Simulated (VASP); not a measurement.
# Co (Fd-3m) in VASP: notebook

Runs on Co. Level: PBEsol. Tasks: single point, relaxation of cell and atoms.

Everything below comes from runs of VASP 6.6.1. Logs are shortened: lines on timing, memory, paths and dates and some standing lists are left out, and cuts for length are marked.

## Step 1: The cell of the first run

Symmetry: Fd-3m, No. 227, cubic system. The conventional cell has a = 4.975 Å, b = 4.975 Å, c = 4.975 Å, α = 90.00°, β = 90.00°, γ = 90.00°. Co (site symmetry -43m) has 4 Co at 2.15 Å within 2.9 Å.

This isn't the form of Co at room conditions, which is hcp.

## Step 2: Single point, PBEsol (15.39 Å³/atom)

The input, INCAR:

```
PREC = Accurate
ENCUT = 600
EDIFF = 1E-6
ISMEAR = -1
SIGMA = 0.1
LREAL = F
LASPH = T
NELM = 120
ALGO = Normal
ISIF = 2
LWAVE = F
LCHARG = F
GGA = PS
NBANDS = 16
GGA_COMPAT = F
```

The input, KPOINTS:

```
Automatic mesh
0
Gamma
  13 13 13
```

The input, POSCAR:

```
Co
1.0
    0.0000000000      2.4874203797      2.4874203797
    2.4874203797      0.0000000000      2.4874203797
    2.4874203797      2.4874203797      0.0000000000
Co
2
Direct
    0.1250000000      0.1250000000      0.1250000000
    0.8750000000      0.8750000000      0.8750000000
```

Potentials or basis: VASP PAW PBE potentials, release 64 (Co).

Launch:

```console
> cat potpaw_PBE.64/Co/POTCAR > POTCAR
> mpirun -np 1 vasp_std > vasp.out
```

OUTCAR:

```text
PREC = Accurate
   ENCUT = 600
   EDIFF = 1E-6
   ISMEAR = -1
   LREAL = F
   LASPH = T
   NELM = 120
   ISIF = 2
   GGA = PS

 ion  position               nearest neighbor table
   1  0.125  0.125  0.125-   2 2.15   2 2.15   2 2.15   2 2.15
   2  0.875  0.875  0.875-   1 2.15   1 2.15   1 2.15   1 2.15

  LATTYP: Found a face centered cubic cell.
 ALAT       =     4.9748407594

  Lattice vectors:

 A1 = (   0.0000000000,   2.4874203797,   2.4874203797)
 A2 = (   2.4874203797,   0.0000000000,   2.4874203797)
 A3 = (   2.4874203797,   2.4874203797,   0.0000000000)

Analysis of symmetry for initial positions (statically):
=====================================================================
 Subroutine PRICEL returns:
 Original cell was already a primitive cell.

 Routine SETGRP: Setting up the symmetry group for a
 face centered cubic supercell.

 Subroutine GETGRP returns: Found 48 space group operations
 (whereof 12 operations were pure point group operations)
 out of a pool of 48 trial point group operations.

The static configuration has the point symmetry D_3d.
 The point group associated with its full space group is O_h .

Analysis of symmetry for dynamics (positions and initial velocities):
=====================================================================
 Subroutine PRICEL returns:
 Original cell was already a primitive cell.

 Routine SETGRP: Setting up the symmetry group for a
 face centered cubic supercell.

 Subroutine GETGRP returns: Found 48 space group operations
 (whereof 12 operations were pure point group operations)
 out of a pool of 48 trial point group operations.

The dynamic configuration has the point symmetry D_3d.
 The point group associated with its full space group is O_h .

 Subroutine INISYM returns: Found 48 space group operations
 (whereof 12 operations are pure point group operations),
 and found     1 'primitive' translations

----------------------------------------------------------------------------------------

                                     Primitive cell

  volume of cell :      30.7806

  direct lattice vectors                    reciprocal lattice vectors
[... 75 lines left out ...]
   NGX,Y,Z   is equivalent  to a cutoff of  13.23, 13.23, 13.23 a.u.
   NGXF,Y,Z  is equivalent  to a cutoff of  26.47, 26.47, 26.47 a.u.
 SYSTEM =  unknown system
   PREC   = accura    normal or accurate (medium, high low for compatibility)
   ISTART =      0    job   : 0-new  1-cont  2-samecut
   ICHARG =      2    charge: 1-file 2-atom 10-const
   ISPIN  =      1    spin polarized calculation?
   LNONCOLLINEAR =      F non collinear calculations
   LSORBIT =      F    spin-orbit coupling
   LASPH  =      T    aspherical Exc in radial PAW
   ENCUT  =  600.0 eV  44.10 Ry    6.64 a.u.   7.03  7.03  7.03*2*pi/ulx,y,z
   NELM   =    120;   NELMIN=  2; NELMDL= -5     # of ELM steps
   EDIFF  = 0.1E-05   stopping-criterion for ELM
   LREAL  =      F    real-space projection
   EDIFFG = 0.1E-04   stopping-criterion for IOM
   NSW    =      0    number of steps for IOM
   IBRION =     -1    ionic relax: 0-MD 1-quasi-New 2-CG
   NFREE  =      0    steps in history (QN), initial steepest desc. (CG)
   ISIF   =      2    stress and relaxation
   ISYM   =      2    0-nonsym 1-usesym 2-fastsym
   POTIM  = 0.5000    time-step for ionic-motion
   TEBEG  =    0.0;   TEEND  =   0.0 temperature during run
   PSTRESS=    0.0 pullay stress
   NELECT =      18.0000    total number of electrons
   NUPDOWN=      -1.0000    fix difference up-down
   EMIN   =  10.00;   EMAX   =-10.00  energy-range for DOS
   EFERMI =   0.00;   METHOD = LEGACY
   ISMEAR =    -1;   SIGMA  =   0.10  broadening in eV -4-tet -1-fermi 0-gaus
   EFERMI_NEDOS =   21; number of points for ismear=-14 and -15
   IALGO  =     38    algorithm
   IMIX   =      4    mixing-type and parameters
     AMIX     =   0.40;   BMIX     =  1.00
     AMIX_MAG =   1.60;   BMIX_MAG =  1.00
  volume/ion in A,a.u.               =      15.39       103.86
  Fermi-wavevector in a.u.,A,eV,Ry     =   1.369010  2.587053 25.499864  1.874187
  Thomas-Fermi vector in A             =   2.494923
   LORBIT       =      0    0 simple, 1 ext, 2 COOP (PROOUT), +10 PAW based schemes
   GGA     = PS    functional components
   LHFCALC =     F    Hartree Fock is set to
   AEXX    =    0.0000 exact exchange contribution
   IVDW    =     0    specifies the selected vdW correction
   LEPSILON=     F    determine dielectric tensor
   LRPA    =     F    only Hartree local field effects (RPA)
 non-spin polarized calculation
  energy-cutoff  :      600.00
  volume of cell :       30.78
 maximum number of plane-waves:      1040
   NGX = 13   NGY = 13   NGZ = 13

 number of electron      18.0000007 magnetization

 Free energy of the ion-electron system (eV)
  ---------------------------------------------------
  ext. energy  EPLUGINS =         0.00000000
  ---------------------------------------------------
  free energy    TOTEN  =       -12.61301546 eV

  energy without entropy =      -12.46251086  energy(sigma->0) =      -12.53776316

 E-fermi :   5.7549     XC(G=0): -11.3569

 val. band max:        5.7397978297   @ k =   0.4615   0.3846   0.0769
 cond. band min:       5.7623276469   @ k =   0.4615   0.3077   0.0000
 fundamental gap:      0.0225298172
 Fermi energy:         5.7548977297

 k-point     1 :       0.0000    0.0000    0.0000
  band No.  band energies     occupation
      1      -0.9689      2.00000
      2       2.8927      2.00000
      3       2.8927      2.00000
      4       3.0165      2.00000
      5       3.0165      2.00000
      6       3.0165      2.00000
[... 433 lines left out ...]
      3       3.0100      2.00000
      4       3.0319      2.00000
      5       3.2893      2.00000
      6       3.5263      2.00000
[... 8 lines left out ...]
     15      16.8557      0.00000
     16      21.4507      0.00000

 [... further k-points ...]
[... 5 lines left out ...]
  --------------------------------------------------------------------------------------
  -------------------------------------------------------------------------------------
  Total       -2.0010056     -2.0010056     -2.0010056      0.0000000      0.0000000      0.0000000
  in kB     -104.1552882   -104.1552882   -104.1552882      0.0000000      0.0000000      0.0000000
  external PRESSURE =    -104.1552882 kB  Pullay stress =       0.0000000 kB

 VOLUME and BASIS-vectors are now :
 -----------------------------------------------------------------------------
  energy-cutoff  :      600.00
  volume of cell :       30.78
      direct lattice vectors                 reciprocal lattice vectors
     0.000000000  2.487420380  2.487420380    -0.201011459  0.201011459  0.201011459
     2.487420380  0.000000000  2.487420380     0.201011459 -0.201011459  0.201011459
     2.487420380  2.487420380  0.000000000     0.201011459  0.201011459 -0.201011459

 POSITION                                       TOTAL-FORCE (eV/Angst)
 -----------------------------------------------------------------------------------
      0.62186      0.62186      0.62186         0.000000      0.000000      0.000000
      4.35299      4.35299      4.35299        -0.000000     -0.000000     -0.000000
 -----------------------------------------------------------------------------------
    total drift:                                0.000000      0.000000     -0.000000

  FREE ENERGIE OF THE ION-ELECTRON SYSTEM (eV)
  ---------------------------------------------------
  free  energy   TOTEN  =       -12.6130154602 eV

  energy  without entropy=      -12.4625108586  energy(sigma->0) =      -12.53776316
```

stdout:

```text
POSCAR found type information on POSCAR Co
 POSCAR found :  1 types and       2 ions
 scaLAPACK will be used
 -----------------------------------------------------------------------------
|                                                                             |
|                                                                             |
|     You enforced a specific xc type in the INCAR file but a different       |
|     I HOPE YOU KNOW WHAT YOU ARE DOING!                                     |
|                                                                             |
 -----------------------------------------------------------------------------

 LDA part: xc-table for (Slater+PW92), standard interpolation
 POSCAR, INCAR and KPOINTS ok, starting setup
 FFT: planning ... GRIDC
 FFT: planning ... GRID_SOFT
 FFT: planning ... GRID
 WAVECAR not read
 entering main loop
```

It took 22 s on 1 thread of AMD EPYC 9R45 (Zen 5), shared host; peak memory 0.15 GiB.

What came out:

| Quantity | Value |
| --- | --- |
| Free energy | -12.6130 eV |
| Pressure | -10.4 GPa |
| Band gap on the k mesh | zero (bands 9 and 10 overlap by 0.78 eV) |

Caveat: the cell stands under tension; the PAW data sets were made with another functional, which shifts forces and pressure a little; the run has no spin polarisation. Spin polarisation is off, so any magnetic state and its effect on volume and gap are missing.

## Step 3: Single point, PBEsol (15.96 Å³/atom)

This run uses another cell than the first one, of 15.96 Å³/atom.

The input, INCAR:

```
ALGO = Normal ; EDIFF = 1E-6
ENCUT = 600 ; GGA = PS
GGA_COMPAT = False ; ISIF = 2
ISMEAR = -1 ; LASPH = True
LCHARG = False ; LREAL = False
LWAVE = False ; NBANDS = 16
NELM = 120 ; PREC = Accurate
SIGMA = 0.1
```

The input, KPOINTS:

```
k-points
0
Gamma
  13 13 13
```

The input, POSCAR:

```
Co
1.0
    0.0000000000      2.5177577645      2.5177577645
    2.5177577645      0.0000000000      2.5177577645
    2.5177577645      2.5177577645      0.0000000000
Co
2
Direct
    0.1250000000      0.1250000000      0.1250000000
    0.8750000000      0.8750000000      0.8750000000
```

Potentials or basis: VASP PAW PBE potentials, release 64 (Co).

Launch:

```console
> cat potpaw_PBE.64/Co/POTCAR > POTCAR
> mpirun -np 1 vasp_std > vasp.out
```

OUTCAR:

```text
EDIFF = 1E-6
   ENCUT = 600
   GGA = PS
   ISIF = 2
   ISMEAR = -1
   LASPH = True
   LREAL = False
   NELM = 120
   PREC = Accurate

 ion  position               nearest neighbor table
   1  0.125  0.125  0.125-   2 2.18   2 2.18   2 2.18   2 2.18
   2  0.875  0.875  0.875-   1 2.18   1 2.18   1 2.18   1 2.18

  LATTYP: Found a face centered cubic cell.
 ALAT       =     5.0355155290

  Lattice vectors:

 A1 = (   0.0000000000,   2.5177577645,   2.5177577645)
[... 191 lines left out ...]
      5       2.7445      2.00000
      6       2.7445      2.00000
[... 433 lines left out ...]
      3       2.7438      2.00000
      4       2.7585      2.00000
      5       3.0205      2.00000
      6       3.2281      2.00000
[... 8 lines left out ...]
     15      16.2570      0.00000
     16      20.7202      0.00000

 [... further k-points ...]
[... 5 lines left out ...]
  --------------------------------------------------------------------------------------
  -------------------------------------------------------------------------------------
  Total       -2.7240013     -2.7240013     -2.7240013      0.0000000      0.0000000      0.0000000
  in kB     -136.7244099   -136.7244099   -136.7244099      0.0000000      0.0000000      0.0000000
  external PRESSURE =    -136.7244099 kB  Pullay stress =       0.0000000 kB

 VOLUME and BASIS-vectors are now :
 -----------------------------------------------------------------------------
  energy-cutoff  :      600.00
  volume of cell :       31.92
      direct lattice vectors                 reciprocal lattice vectors
     0.000000000  2.517757765  2.517757765    -0.198589398  0.198589398  0.198589398
     2.517757765  0.000000000  2.517757765     0.198589398 -0.198589398  0.198589398
     2.517757765  2.517757765  0.000000000     0.198589398  0.198589398 -0.198589398

 POSITION                                       TOTAL-FORCE (eV/Angst)
 -----------------------------------------------------------------------------------
      0.62944      0.62944      0.62944         0.000000      0.000000      0.000000
      4.40608      4.40608      4.40608        -0.000000     -0.000000     -0.000000
 -----------------------------------------------------------------------------------
    total drift:                                0.000000      0.000000     -0.000000

  FREE ENERGIE OF THE ION-ELECTRON SYSTEM (eV)
  ---------------------------------------------------
  free  energy   TOTEN  =       -12.5268638009 eV

  energy  without entropy=      -12.3682602557  energy(sigma->0) =      -12.44756203
```

stdout:

```text
POSCAR found type information on POSCAR Co
 POSCAR found :  1 types and       2 ions
 scaLAPACK will be used
 -----------------------------------------------------------------------------
|                                                                             |
|                                                                             |
|     You enforced a specific xc type in the INCAR file but a different       |
|     I HOPE YOU KNOW WHAT YOU ARE DOING!                                     |
|                                                                             |
 -----------------------------------------------------------------------------

 LDA part: xc-table for (Slater+PW92), standard interpolation
 POSCAR, INCAR and KPOINTS ok, starting setup
 FFT: planning ... GRIDC
 FFT: planning ... GRID_SOFT
 FFT: planning ... GRID
 WAVECAR not read
 entering main loop
```

Run time: 24 s. Hardware: 1 thread of AMD EPYC 9R45 (Zen 5), shared host; peak memory 0.15 GiB.

Results:

```
Free energy            : -12.5269 eV
Pressure               : -13.7 GPa
Band gap on the k mesh : zero (bands 9 and 10 overlap by 0.74 eV)
```

Levels at points of the mesh, in eV from the Fermi level:
```
           k point  band 6  band 7  band 8  band 9  band 10  band 11  band 12  band 13
(0.00, 0.00, 0.00)   -2.62   -0.94   -0.94   -0.94     0.27     0.27    12.58    12.58
```

Caveat: the cell stands under tension; the PAW data sets were made with another functional, which shifts forces and pressure a little; the run has no spin polarisation.

## Step 4: Relaxation of cell and atoms, PBEsol

This run uses another cell than the first one, of 14.95 Å³/atom.

The input, INCAR:

```
SYSTEM = Co
PREC = Accurate
ENCUT = 600
EDIFF = 1E-7
ISMEAR = -1
SIGMA = 0.1
LREAL = .FALSE.
LASPH = .TRUE.
NELM = 120
ALGO = Normal
ISIF = 3
LWAVE = .FALSE.
LCHARG = .FALSE.
GGA = PS
IBRION = 2
NSW = 80
EDIFFG = -0.01
GGA_COMPAT = .FALSE.
NELMIN = 4
```

The input, KPOINTS:

```
Automatic mesh
0
G
  11 11 11
  0 0 0
```

The input, POSCAR:

```
Co
1.0
    0.0000000000      2.4634331982      2.4634331982
    2.4634331982      0.0000000000      2.4634331982
    2.4634331982      2.4634331982      0.0000000000
Co
2
Direct
    0.1250000000      0.1250000000      0.1250000000
    0.8750000000      0.8750000000      0.8750000000
```

Launch:

```console
> cat potpaw_PBE.64/Co/POTCAR > POTCAR
> mpirun -np 1 vasp_std > vasp.out
```

It took 32 s on 1 thread of AMD EPYC 9R45 (Zen 5), shared host; peak memory 0.15 GiB.

Results (log left out):

```
Free energy                           : -12.7055 eV
Relaxed volume                        : 14.10 Å³/atom
Relaxed cell                          : a = 3.416 Å, b = 3.416 Å, c = 3.416 Å, α = 60.00°, β = 60.00°, γ = 60.00°
Space group after relaxing (to 0.1 Å) : Fd-3m (No. 227)
Energy gained by relaxing             : 21.2 meV/atom
Ionic steps                           : 3
Pressure after relaxing               : 0.0 GPa
Band gap on the k mesh                : zero (bands 9 and 10 overlap by 0.74 eV)
```

Step by step:
| step | energy change (eV) | largest force (eV/Å) | pressure (GPa) | volume (Å³) |
| --- | --- | --- | --- | --- |
| 1 | 0.0000 | 0.0000 | -7.50 | 29.90 |
| 2 | -0.0163 | 0.0000 | 7.18 | 26.97 |
| 3 | -0.0424 | 0.0000 | -0.01 | 28.20 |

Final structure:
```
Co
1.0
     0.00000    2.41575    2.41575
     2.41575    0.00000    2.41575
     2.41575    2.41575    0.00000
Co
2
Direct
  0.12500 0.12500 0.12500
  0.87500 0.87500 0.87500
```

Levels at points of the mesh, in eV from the Fermi level:
```
           k point  band 5  band 6  band 7  band 8  band 9  band 10  band 11  band 12  band 13
(0.00, 0.00, 0.00)   -3.06   -3.06   -1.13   -1.13   -1.13     0.33     0.33    13.79    13.79
```

Caveat: the PAW data sets were made with another functional, which shifts forces and pressure a little; the run has no spin polarisation.

## Step 5: Single point, PBEsol

This run uses another cell than the first one, of 14.25 Å³/atom.

The input, INCAR:

```
SYSTEM = Co
ALGO = Normal
EDIFF = 1E-6
ENCUT = 600
GGA = PS
GGA_COMPAT = .False.
ISIF = 2
ISMEAR = -1
LASPH = .True.
LCHARG = .False.
LREAL = .False.
LWAVE = .False.
NBANDS = 16
NELM = 120
PREC = Accurate
SIGMA = 0.1
```

The input, KPOINTS:

```
k-points
0
Gamma
  18 18 18
  0 0 0
```

The input, POSCAR:

```
Co
1.0
    0.0000000000      2.4244204375      2.4244204375
    2.4244204375      0.0000000000      2.4244204375
    2.4244204375      2.4244204375      0.0000000000
Co
2
Direct
    0.1250000000      0.1250000000      0.1250000000
    0.8750000000      0.8750000000      0.8750000000
```

Launch:

```console
> cat potpaw_PBE.64/Co/POTCAR > POTCAR
> mpirun -np 1 vasp_std > vasp.out
```

It took 49 s on 1 thread of AMD EPYC 9R45 (Zen 5), shared host; peak memory 0.19 GiB.

It converged, with:

* Free energy: -12.7035 eV
* Pressure: -1.5 GPa
* Band gap on the k mesh: zero (bands 9 and 10 overlap by 0.83 eV)

Levels at points of the mesh, in eV from the Fermi level:
```tsv
k point	band 6	band 7	band 8	band 9	band 10	band 11	band 12	band 13
(0.00, 0.00, 0.00)	-3.01	-1.11	-1.11	-1.11	0.33	0.33	13.69	13.69
(0.50, 0.00, 0.00)	-3.02	-1.60	-0.61	-0.61	0.10	0.10	1.56	10.04
(0.50, 0.50, 0.00)	-2.07	-1.40	-1.40	0.28	0.28	1.94	1.94	4.99
```

Caveat: the PAW data sets were made with another functional, which shifts forces and pressure a little; the run has no spin polarisation. Spin polarisation is off, so any magnetic state and its effect on volume and gap are missing.

## Step 6: Overview

```tsv
task	cell	k mesh	gap on the mesh (eV)	pressure (GPa)
single point	a = 3.518 Å, angles 60.0°, 2 atoms	13 × 13 × 13	none	-10.4
single point	a = 3.561 Å, angles 60.0°, 2 atoms	13 × 13 × 13	none	-13.7
relaxation of cell and atoms	relaxed from a = 3.484 Å, angles 60.0°, 2 atoms	11 × 11 × 11	none	0.0
single point	a = 3.429 Å, angles 60.0°, 2 atoms	18 × 18 × 18	none	-1.5
```

Alike in all rows: level PBEsol; potentials or basis VASP PAW PBE potentials, release 64 (Co); no spin polarisation; cutoff (eV) 600; smearing fermi-dirac 0.1 eV.

Caveats: the PAW data sets were made with another functional, which shifts forces and pressure a little; the run has no spin polarisation; the cell stands under tension (at least some runs).

Absolute energies hang on the potentials; compare differences alone.

The gap in the log of VASP goes by the Fermi energy; the results here count the filled bands.